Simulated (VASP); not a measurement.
# MoS2: single point with PBEsol

MoS2:

```
Mo S
1.0
     3.15263    0.00000    0.00000
    -1.57632    2.73026    0.00000
     0.00000    0.00000   13.08185
Mo S
2 4
Direct
  0.33333 0.66667 0.25000
  0.66667 0.33333 0.75000
  0.33333 0.66667 0.62599
  0.66667 0.33333 0.12599
  0.33333 0.66667 0.87401
  0.66667 0.33333 0.37401
```

| Quantity | Value |
| --- | --- |
| Program | VASP 6.6.1 |
| Task | single point |
| Functional | PBEsol |
| Potentials or basis | VASP PAW PBE potentials, release 64 (Mo_sv, S) |
| Cutoff | 520 eV |
| k mesh | 12 × 12 × 4 |
| Occupations | methfessel-paxton, width 0.17 eV |
| Spin | no spin polarisation |

```
Pressure               : -6.8 GPa
Largest force          : 1.170 eV/Å
Band gap on the k mesh : 1.14 eV (least direct gap 1.81 eV)
```

Forces in eV/Å, atoms in the order of the input:
```
Mo   0.000  0.000  0.000
Mo   0.000  0.000  0.000
S    0.000  0.000  1.170
S    0.000  0.000  1.170
S    0.000  0.000 -1.170
S    0.000  0.000 -1.170
```

Stress tensor (GPa, compression positive):
```
 -4.55   0.00   0.00
  0.00  -4.55   0.00
  0.00   0.00 -11.31
```

Levels at points of the mesh, in eV from the valence-band top:
| k point | band 22 | band 23 | band 24 | band 25 | band 26 | band 27 | band 28 | band 29 | band 30 | band 31 |
| --- | --- | --- | --- | --- | --- | --- | --- | --- | --- | --- |
| (0.00, 0.00, 0.00) | -1.46 | -1.46 | -1.31 | -0.95 | 0.00 | 2.54 | 2.54 | 2.56 | 2.56 | 2.63 |
| (0.50, 0.00, 0.00) | -2.27 | -1.06 | -0.97 | -0.94 | -0.94 | 2.14 | 2.16 | 2.41 | 2.67 | 3.15 |
| (0.00, 0.00, 0.50) | -1.47 | -1.47 | -1.47 | -0.27 | -0.27 | 2.55 | 2.55 | 2.55 | 2.55 | 2.68 |
| (0.50, 0.00, 0.50) | -2.35 | -1.00 | -1.00 | -0.95 | -0.95 | 2.15 | 2.15 | 2.54 | 2.54 | 3.46 |

Run time: 4.2 min on 1 thread of Intel Xeon 8259CL (shared host), peak memory 0.3 GiB.

Caveat: the stress differs along the axes, from -11 to -5 GPa; the PAW data sets were made with another functional, which shifts forces and pressure a little; this functional lacks dispersion, which binds layers or chains, so the pressure and a relaxed spacing across them are unreliable. A k mesh can miss the band edges.
